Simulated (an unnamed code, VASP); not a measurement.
**Sr2Sb2O: VASP beside the unnamed code**

```
Sr Sb O
1.0
     3.63011    0.00000    0.00000
    -1.81506    3.14377    0.00000
     0.00000    0.00000    8.63056
Sr Sb O
2 2 1
Direct
  0.33333 0.66667 0.90833
  0.66667 0.33333 0.09167
  0.66667 0.33333 0.66634
  0.33333 0.66667 0.33366
  0.00000 0.00000 0.00000
```

Alike in both runs: task relaxation of cell and atoms; functional PBE; dispersion D3(BJ); k mesh 6 × 6 × 2; occupations gaussian, width 0.1 eV; no spin polarisation.

|  | VASP | unnamed code |
| --- | --- | --- |
| version | VASP 6.6.1 | unnamed code |
| potentials or method | VASP PAW PBE potentials, release 64 (Sr_sv, Sb_d_GW, O_h) | scalar-relativistic, plane waves, PAW |
| plane-wave cutoff (eV) | 1340 | 420 |
| valence electrons in the cell | 56 | 56 |

VASP gave:

```
gap on the k mesh at the Fermi level, each at its own relaxed structure (eV)  : none
relaxed volume (Å³/atom)                                                      : 25.86
relaxed length of the cell vector where the two differ most in proportion (Å) : 11.382
```

Task: Estimate the unnamed code's values.

Result: gap on the k mesh at the Fermi level, each at its own relaxed structure (eV): none; relaxed volume (Å³/atom): 25.72; relaxed length of the cell vector where the two differ most in proportion (Å): 9.392.

A gap of «none» marks a metal or a gap that the smearing closes. One of these differences is far larger than is usual between the two programs; its cause wasn't traced.

The k mesh is coarse, so the values compare programs but aren't converged. Neither program's run includes spin-orbit coupling. Noted on VASP's run: the volume moved by over 15 %.

Cost of the runs:

- unnamed code: 41 s of wall time on 1 thread of an Arm Neoverse V1, started by `dft run input.yaml --threads 1 --pin off --max-ram 2048MiB --backend cpu --events-out ev --progress --plain --runs-dir out`.

Each time is that of a single run on a host shared with other jobs, which can slow it. The unnamed code's time covers its whole relaxation, of 11 steps. The unnamed code was a development build.
